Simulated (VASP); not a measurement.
**SnO2: single point with r2SCAN**

Slab: SnO2, a slab with vacuum.

```
Sn O
1.0
     3.18893    0.00000    0.00000
    -1.59447    2.76170    0.00000
     0.00000    0.00000   28.53365
Sn O
1 2
Direct
  0.00000 0.00000 0.31542
  0.33333 0.66667 0.35015
  0.66667 0.33333 0.28068
```

```json
{
 "Program": "VASP 6.6.1",
 "Task": "single point",
 "Functional": "r2SCAN",
 "Potentials or basis": "VASP PAW PBE potentials, release 64 (Sn_d, O)",
 "Cutoff": "520 eV",
 "k mesh": "12 × 12 × 1",
 "Occupations": "gaussian, width 0.01 eV",
 "Spin": "no spin polarisation",
 "Dipole correction": "yes",
 "Further INCAR settings": "ALGO = Normal; EDIFF = 1e-06; NBANDS = 20"
}
```

```
Largest force                          : 0.089 eV/Å
Band gap on the k mesh                 : 3.43 eV, indirect (least direct gap 4.08 eV)
Ionisation potential of the upper face : 8.73 eV
```

Forces in eV/Å, atoms in the order of the input:
```
Sn   0.000  0.000  0.000
O    0.000  0.000  0.089
O    0.000  0.000 -0.089
```

Levels at points of the mesh, in eV from the valence-band top:
| k point | band 10 | band 11 | band 12 | band 13 | band 14 | band 15 | band 16 | band 17 |
| --- | --- | --- | --- | --- | --- | --- | --- | --- |
| (0.00, 0.00, 0.00) | -1.22 | -0.73 | -0.73 | -0.64 | 3.43 | 6.71 | 8.74 | 8.81 |
| (0.50, 0.00, 0.00) | -3.02 | -1.19 | -0.34 | -0.14 | 6.50 | 8.48 | 11.60 | 12.49 |

Run time: 4.2 min on 1 thread of Intel(R) Xeon(R) 6975P-C (Granite Rapids), on a shared host, peak memory 0.42 GiB.

Caveat: the PAW data sets were made with another functional, which shifts forces and pressure a little; spin-orbit coupling is left out, which moves the levels of the heavy elements.
